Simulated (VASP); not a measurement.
# GeSO in VASP: settings compared

The runs below take GeSO through single point, with PBE, r2SCAN.

All numbers are computed with VASP 6.6.1; they aren't measurements. Logs are shortened: lines on timing, memory, paths and dates and some standing lists are left out, and cuts for length are marked.

## (1) The cell of the first run

The cell holds a slab with vacuum, 3 atoms: a = 3.088 Å, b = 3.088 Å, c = 29.014 Å, α = 90.00°, β = 90.00°, γ = 120.00°.

## (2) Single point, PBE

Contents of INCAR:

```
SYSTEM = GeSO
ALGO = Normal
DIPOL = 0.5 0.5 0.310
EDIFF = 1E-6
ENCUT = 520
GGA = PE
IDIPOL = 3
ISIF = 2
ISMEAR = -1
LASPH = .True.
LCHARG = .False.
LDIPOL = .True.
LREAL = .False.
LWAVE = .False.
NBANDS = 20
NELM = 100
PREC = Accurate
SIGMA = 0.02
```

Contents of KPOINTS:

```
k-points
0
Gamma
  12 12 1
  0 0 0
```

Contents of POSCAR:

```
GeSO
1.0
    3.0884565971      0.0000000000      0.0000000000
   -1.5442282985      2.6746818716      0.0000000000
    0.0000000000      0.0000000000     29.0143240024
Ge O S
1 1 1
Direct
    0.3333333333      0.6666666667      0.3161502592
    0.6666666667      0.3333333333      0.3524214468
    0.6666666667      0.3333333333      0.2620031369
```

Potentials or basis: VASP PAW PBE potentials, release 64 (Ge_d, O, S).

The run is started by

```bash
cat potpaw_PBE.64/Ge_d/POTCAR potpaw_PBE.64/O/POTCAR potpaw_PBE.64/S/POTCAR > POTCAR
mpirun -np 1 vasp_std > vasp.out
```

OUTCAR:

```text
SYSTEM = GeSO
   EDIFF = 1E-6
   ENCUT = 520
   GGA = PE
   ISIF = 2
   ISMEAR = -1
   LASPH = .True.
   LREAL = .False.
   NELM = 100
   PREC = Accurate

 ion  position               nearest neighbor table
   1  0.333  0.667  0.316-   2 2.07   2 2.07   2 2.07   3 2.38   3 2.38   3 2.38
   2  0.667  0.333  0.352-   1 2.07   1 2.07   1 2.07
   3  0.667  0.333  0.262-   1 2.38   1 2.38   1 2.38

  LATTYP: Found a hexagonal cell.
 ALAT       =     3.0884565971
 C/A-ratio  =     9.3944412331

  Lattice vectors:

 A1 = (   3.0884565971,   0.0000000000,   0.0000000000)
 A2 = (  -1.5442282985,   2.6746818716,   0.0000000000)
 A3 = (   0.0000000000,   0.0000000000,  29.0143240024)

Analysis of symmetry for initial positions (statically):
=====================================================================
 Subroutine PRICEL returns:
 Original cell was already a primitive cell.

 Routine SETGRP: Setting up the symmetry group for a
 hexagonal supercell.

 Subroutine GETGRP returns: Found  6 space group operations
 (whereof  6 operations were pure point group operations)
 out of a pool of 24 trial point group operations.

The static configuration has the point symmetry C_3v.

Analysis of symmetry for dynamics (positions and initial velocities):
=====================================================================
 Subroutine PRICEL returns:
 Original cell was already a primitive cell.

 Routine SETGRP: Setting up the symmetry group for a
 hexagonal supercell.

 Subroutine GETGRP returns: Found  6 space group operations
 (whereof  6 operations were pure point group operations)
 out of a pool of 24 trial point group operations.

The dynamic configuration has the point symmetry C_3v.

 Subroutine INISYM returns: Found  6 space group operations
 (whereof  6 operations are pure point group operations),
 and found     1 'primitive' translations

----------------------------------------------------------------------------------------

                                     Primitive cell

  volume of cell :     239.6769

  direct lattice vectors                    reciprocal lattice vectors
     3.088456597  0.000000000  0.000000000     0.323786321  0.186938120  0.000000000
    -1.544228298  2.674681872  0.000000000     0.000000000  0.373876239  0.000000000
     0.000000000  0.000000000 29.014324002     0.000000000  0.000000000  0.034465735

  length of vectors
     3.088456597  3.088456597 29.014324002     0.373876239  0.373876239  0.034465735

  position of ions in fractional coordinates (direct lattice)
     0.333333333  0.666666667  0.316150259
     0.666666667  0.333333333  0.352421447
     0.666666667  0.333333333  0.262003137

  ion indices of the primitive-cell ions
   primitive index   ion index
                 1           1
                 2           2
                 3           3

----------------------------------------------------------------------------------------

 KPOINTS: k-points

Automatic generation of k-mesh.
 Grid dimensions read from file:
 generate k-points for:   12   12    1

 Generating k-lattice:

  Cartesian coordinates                     Fractional coordinates (reciprocal lattice)
     0.026982193  0.015578177  0.000000000     0.083333333  0.000000000  0.000000000
     0.000000000  0.031156353  0.000000000     0.000000000  0.083333333  0.000000000
     0.000000000  0.000000000  0.034465735     0.000000000  0.000000000  1.000000000

  Length of vectors
     0.031156353  0.031156353  0.034465735

  Shift w.r.t. Gamma in fractional coordinates (k-lattice)
     0.000000000  0.000000000  0.000000000

 Subroutine IBZKPT returns following result:
 ===========================================

 Found     19 irreducible k-points:

 Following reciprocal coordinates:
            Coordinates               Weight
  0.000000  0.000000  0.000000      1.000000
  0.083333  0.000000  0.000000      6.000000
  0.166667  0.000000  0.000000      6.000000
  0.250000  0.000000  0.000000      6.000000
  0.333333  0.000000  0.000000      6.000000
  0.416667  0.000000  0.000000      6.000000
[... 11 lines left out ...]
  0.333333  0.250000  0.000000     12.000000
  0.333333  0.333333  0.000000      2.000000
   k-points           NKPTS =     19   k-points in BZ     NKDIM =     19   number of bands    NBANDS=     20
   number of dos      NEDOS =    301   number of ions     NIONS =      3
   total plane-waves  NPLWV = 124416
   dimension x,y,z NGX =    24 NGY =   24 NGZ =  216
   dimension x,y,z NGXF=    48 NGYF=   48 NGZF=  432
   ions per type =               1   1   1
   NGX,Y,Z   is equivalent  to a cutoff of  12.92, 12.92, 12.38 a.u.
   NGXF,Y,Z  is equivalent  to a cutoff of  25.84, 25.84, 24.75 a.u.
 SYSTEM =  GeSO
   PREC   = accura    normal or accurate (medium, high low for compatibility)
   ISTART =      0    job   : 0-new  1-cont  2-samecut
   ICHARG =      2    charge: 1-file 2-atom 10-const
   ISPIN  =      1    spin polarized calculation?
   LNONCOLLINEAR =      F non collinear calculations
   LSORBIT =      F    spin-orbit coupling
   LASPH  =      T    aspherical Exc in radial PAW
   ENCUT  =  520.0 eV  38.22 Ry    6.18 a.u.   5.74  5.74 53.95*2*pi/ulx,y,z
   NELM   =    100;   NELMIN=  2; NELMDL= -5     # of ELM steps
   EDIFF  = 0.1E-05   stopping-criterion for ELM
   LREAL  =      F    real-space projection
   EDIFFG = 0.1E-04   stopping-criterion for IOM
   NSW    =      0    number of steps for IOM
   IBRION =     -1    ionic relax: 0-MD 1-quasi-New 2-CG
   NFREE  =      0    steps in history (QN), initial steepest desc. (CG)
   ISIF   =      2    stress and relaxation
   ISYM   =      2    0-nonsym 1-usesym 2-fastsym
   POTIM  = 0.5000    time-step for ionic-motion
   TEBEG  =    0.0;   TEEND  =   0.0 temperature during run
   PSTRESS=    0.0 pullay stress
   NELECT =      26.0000    total number of electrons
   NUPDOWN=      -1.0000    fix difference up-down
   EMIN   =  10.00;   EMAX   =-10.00  energy-range for DOS
   EFERMI =   0.00;   METHOD = LEGACY
   ISMEAR =    -1;   SIGMA  =   0.02  broadening in eV -4-tet -1-fermi 0-gaus
   EFERMI_NEDOS =   21; number of points for ismear=-14 and -15
   IALGO  =     38    algorithm
   IMIX   =      4    mixing-type and parameters
     AMIX     =   0.40;   BMIX     =  1.00
     AMIX_MAG =   1.60;   BMIX_MAG =  1.00
  volume/ion in A,a.u.               =      79.89       539.14
  Fermi-wavevector in a.u.,A,eV,Ry     =   0.780771  1.475444  8.294166  0.609604
  Thomas-Fermi vector in A             =   1.884152
   LORBIT       =      0    0 simple, 1 ext, 2 COOP (PROOUT), +10 PAW based schemes
   GGA     = PE    functional components
   LHFCALC =     F    Hartree Fock is set to
   AEXX    =    0.0000 exact exchange contribution
   IVDW    =     0    specifies the selected vdW correction
   LEPSILON=     F    determine dielectric tensor
   LRPA    =     F    only Hartree local field effects (RPA)
 non-spin polarized calculation
  energy-cutoff  :      520.00
  volume of cell :      239.68
 maximum number of plane-waves:      6496
 NGX is ok and might be reduce to    24
   NGX = 11   NGY = 11   NGZ =107

 number of electron      25.9999990 magnetization

 dipolmoment           0.000000      0.000000      0.057321 electrons x Angstroem

 Free energy of the ion-electron system (eV)
  ---------------------------------------------------
  ext. energy  EPLUGINS =         0.00000000
  ---------------------------------------------------
  free energy    TOTEN  =       -14.18538583 eV

  energy without entropy =      -14.18312011  energy(sigma->0) =      -14.18425297

 E-fermi :  -3.6267     XC(G=0):  -2.3249

 val. band max:       -3.6330913887   @ k =   0.0833   0.0000   0.0000
 cond. band min:      -3.4633778841   @ k =   0.0000   0.0000   0.0000
 fundamental gap:      0.1697135046
 Fermi energy:        -3.6266568477

 k-point     1 :       0.0000    0.0000    0.0000
  band No.  band energies     occupation
      1     -29.6193      2.00000
      2     -29.6193      2.00000
      3     -29.5535      2.00000
      4     -29.5263      2.00000
      5     -29.5263      2.00000
      6     -23.7245      2.00000
[... 12 lines left out ...]
     19       2.0582      0.00000
     20       2.5123      0.00000

 k-point     2 :       0.0833    0.0000    0.0000
  band No.  band energies     occupation
      1     -29.6227      2.00000
      2     -29.6143      2.00000
      3     -29.5502      2.00000
      4     -29.5312      2.00000
      5     -29.5272      2.00000
      6     -23.6540      2.00000
[... 12 lines left out ...]
     19       2.2743      0.00000
     20       2.6585      0.00000

 k-point     3 :       0.1667    0.0000    0.0000
  band No.  band energies     occupation
      1     -29.6326      2.00000
      2     -29.6005      2.00000
      3     -29.5497      2.00000
      4     -29.5357      2.00000
      5     -29.5295      2.00000
      6     -23.4537      2.00000
[... 12 lines left out ...]
     19       2.7001      0.00000
     20       3.0891      0.00000

 k-point     4 :       0.2500    0.0000    0.0000
  band No.  band energies     occupation
      1     -29.6470      2.00000
      2     -29.5816      2.00000
      3     -29.5664      2.00000
      4     -29.5328      2.00000
      5     -29.5233      2.00000
      6     -23.1599      2.00000
[... 12 lines left out ...]
     19       3.0624      0.00000
     20       3.7298      0.00000

 k-point     5 :       0.3333    0.0000    0.0000
  band No.  band energies     occupation
      1     -29.6625      2.00000
      2     -29.5832      2.00000
      3     -29.5626      2.00000
      4     -29.5360      2.00000
      5     -29.5096      2.00000
      6     -22.8380      2.00000
[... 12 lines left out ...]
     19       4.0516      0.00000
     20       4.4912      0.00000

 k-point     6 :       0.4167    0.0000    0.0000
  band No.  band energies     occupation
      1     -29.6745      2.00000
      2     -29.5949      2.00000
      3     -29.5486      2.00000
      4     -29.5384      2.00000
      5     -29.4996      2.00000
      6     -22.5805      2.00000
[... 12 lines left out ...]
     19       5.0973      0.00000
     20       5.4187      0.00000

 k-point     7 :       0.5000    0.0000    0.0000
  band No.  band energies     occupation
      1     -29.6790      2.00000
      2     -29.5990      2.00000
      3     -29.5435      2.00000
      4     -29.5392      2.00000
      5     -29.4960      2.00000
      6     -22.4808      2.00000
[... 12 lines left out ...]
     19       5.6448      0.00000
     20       6.2447      0.00000
[... 162 lines left out ...]
 k-point    15 :       0.3333    0.1667    0.0000
  band No.  band energies     occupation
      1     -29.6598      2.00000
      2     -29.5912      2.00000
      3     -29.5613      2.00000
      4     -29.5467      2.00000
      5     -29.4985      2.00000
      6     -22.4904      2.00000
[... 12 lines left out ...]
     19       5.4586      0.00000
     20       5.8174      0.00000

 k-point    16 :       0.4167    0.1667    0.0000
  band No.  band energies     occupation
      1     -29.6625      2.00000
      2     -29.5937      2.00000
      3     -29.5571      2.00000
      4     -29.5483      2.00000
      5     -29.4967      2.00000
      6     -22.4036      2.00000
[... 12 lines left out ...]
     19       6.0099      0.00000
     20       6.5676      0.00000

 k-point    17 :       0.2500    0.2500    0.0000
  band No.  band energies     occupation
      1     -29.6515      2.00000
      2     -29.5875      2.00000
      3     -29.5698      2.00000
      4     -29.5498      2.00000
      5     -29.4991      2.00000
      6     -22.4936      2.00000
[... 12 lines left out ...]
     19       5.4998      0.00000
     20       5.6673      0.00000

 k-point    18 :       0.3333    0.2500    0.0000
  band No.  band energies     occupation
      1     -29.6504      2.00000
      2     -29.5880      2.00000
      3     -29.5687      2.00000
      4     -29.5547      2.00000
      5     -29.4974      2.00000
      6     -22.3586      2.00000
[... 12 lines left out ...]
     19       6.0296      0.00000
     20       6.7221      0.00000

 k-point    19 :       0.3333    0.3333    0.0000
  band No.  band energies     occupation
      1     -29.6454      2.00000
      2     -29.5836      2.00000
      3     -29.5747      2.00000
      4     -29.5587      2.00000
      5     -29.4974      2.00000
      6     -22.3098      2.00000
[... 12 lines left out ...]
     19       6.6666      0.00000
     20       7.6907      0.00000

------------------------ aborting loop because EDIFF is reached ----------------------------------------

 vacuum level on the upper side and lower side of the slab       (xc-potential included)         0.608        -0.624

  FORCE on cell =-STRESS in cart. coord.  units (eV):
  Direction    XX          YY          ZZ          XY          YZ          ZX
  --------------------------------------------------------------------------------------
  -------------------------------------------------------------------------------------
  Total        1.0469568      1.0469568      1.3277794      0.0000000      0.0000000     -0.0000000
  in kB        6.9986337      6.9986337      8.8758591      0.0000000      0.0000000     -0.0000000
  external PRESSURE =       7.6243755 kB  Pullay stress =       0.0000000 kB

 VOLUME and BASIS-vectors are now :
 -----------------------------------------------------------------------------
  energy-cutoff  :      520.00
  volume of cell :      239.68
      direct lattice vectors                 reciprocal lattice vectors
     3.088456597  0.000000000  0.000000000     0.323786321  0.186938120  0.000000000
    -1.544228298  2.674681872  0.000000000     0.000000000  0.373876239  0.000000000
     0.000000000  0.000000000 29.014324002     0.000000000  0.000000000  0.034465735

 POSITION                                       TOTAL-FORCE (eV/Angst)
 -----------------------------------------------------------------------------------
     -0.00000      1.78312      9.17289         0.000000      0.000000      0.252691
      1.54423      0.89156     10.22527        -0.000000      0.000000      0.369874
      1.54423      0.89156      7.60184        -0.000000      0.000000     -0.622565
 -----------------------------------------------------------------------------------
    total drift:                                0.000001     -0.000000      0.000203

  FREE ENERGIE OF THE ION-ELECTRON SYSTEM (eV)
  ---------------------------------------------------
  free  energy   TOTEN  =       -14.1853858346 eV

  energy  without entropy=      -14.1831201069  energy(sigma->0) =      -14.18425297

 vacuum level on the upper side and lower side of the slab         2.772         1.517
```

Wall time 1.9 min (1 thread of Intel Xeon Platinum 8259CL at 2.50GHz (Skylake/Cascade Lake), shared host); peak memory 0.37 GiB.

Results:

```yaml
Free_energy: -14.1854 eV
Largest_force: 0.623 eV/Å
Band_gap_on_the_k_mesh: zero (band 13 reaches -3.46 eV, above the bottom of band 14 at -3.63 eV)
```

Forces in eV/Å, atoms in the order of the input:
```
Ge   0.000  0.000  0.253
O    0.000  0.000  0.370
S    0.000  0.000 -0.623
```

Levels at points of the mesh, in eV from the Fermi level:
| k point | band 10 | band 11 | band 12 | band 13 | band 14 | band 15 | band 16 | band 17 |
| --- | --- | --- | --- | --- | --- | --- | --- | --- |
| (0.00, 0.00, 0.00) | -3.58 | -2.71 | -0.61 | 0.16 | 0.16 | 4.53 | 5.31 | 5.56 |
| (0.50, 0.00, 0.00) | -5.38 | -4.71 | -1.54 | -1.47 | 0.21 | 2.11 | 5.04 | 6.56 |

## (3) Single point, r2SCAN

POSCAR is that of step 2.

Contents of INCAR.step1:

```
SYSTEM = GeSO
ALGO     = Normal         ! electronic algorithm
DIPOL    = 0.5 0.5 0.310
EDIFF    = 1E-4           ! SCF threshold, eV
ENCUT    = 520            ! plane-wave cutoff, eV
GGA      = PE             ! functional
IDIPOL   = 3            
ISMEAR   = -1             ! smearing method
LASPH    = .True.         ! aspherical terms in the spheres
LCHARG   = .False.        ! write CHGCAR
LDIPOL   = .True.       
LREAL    = .False.        ! projectors in reciprocal space
LWAVE    = .True.         ! write WAVECAR
NBANDS   = 20             ! bands
NELM     = 60             ! most SCF steps
PREC     = Accurate       ! precision mode
SIGMA    = 0.02           ! smearing width, eV
```

Contents of INCAR.step2:

```
SYSTEM = GeSO
ALGO     = Normal         ! electronic algorithm
DIPOL    = 0.5 0.5 0.310
EDIFF    = 1E-7           ! SCF threshold, eV
ENCUT    = 520            ! plane-wave cutoff, eV
IDIPOL   = 3            
ISIF     = 2              ! what is computed and relaxed
ISMEAR   = -1             ! smearing method
ISTART   = 1            
LASPH    = .True.         ! aspherical terms in the spheres
LCHARG   = .False.        ! write CHGCAR
LDIPOL   = .True.       
LMIXTAU  = .True.       
LREAL    = .False.        ! projectors in reciprocal space
LWAVE    = .False.        ! write WAVECAR
METAGGA  = R2SCAN         ! meta-GGA
NBANDS   = 20             ! bands
NELM     = 60             ! most SCF steps
PREC     = Accurate       ! precision mode
SIGMA    = 0.02           ! smearing width, eV
```

KPOINTS is that of step 2.

Potentials or basis: VASP PAW PBE potentials, release 64 (Ge_d, O, S).

The run is started by

```bash
cat potpaw_PBE.64/Ge_d/POTCAR potpaw_PBE.64/O/POTCAR potpaw_PBE.64/S/POTCAR > POTCAR
cp INCAR.step1 INCAR
mpirun -np 1 vasp_std > vasp.out
cp INCAR.step2 INCAR
mpirun -np 1 vasp_std > vasp.out
```

Wall time 8.2 min (1 thread of Intel Xeon Platinum 8259CL at 2.50GHz (Skylake/Cascade Lake), shared host); peak memory 0.44 GiB.

Results (log left out):

```yaml
Free_energy: -28.4536 eV
Largest_force: 0.035 eV/Å
Band_gap_on_the_k_mesh: zero (band 13 reaches -3.60 eV, above the bottom of band 14 at -3.64 eV)
```

Forces on the atoms (eV/Å):
```
Ge   0.000  0.000 -0.035
O    0.000  0.000  0.025
S    0.000  0.000  0.011
```

Levels at points of the mesh, in eV from the Fermi level:
| k point | band 11 | band 12 | band 13 | band 14 | band 15 | band 16 |
| --- | --- | --- | --- | --- | --- | --- |
| (0.00, 0.00, 0.00) | -3.07 | -0.54 | 0.07 | 0.07 | 5.01 | 5.55 |
| (0.50, 0.00, 0.00) | -5.12 | -1.82 | -1.65 | 0.30 | 2.34 | 5.40 |

Caveat: the PAW data sets were made with another functional, which shifts forces and pressure a little.
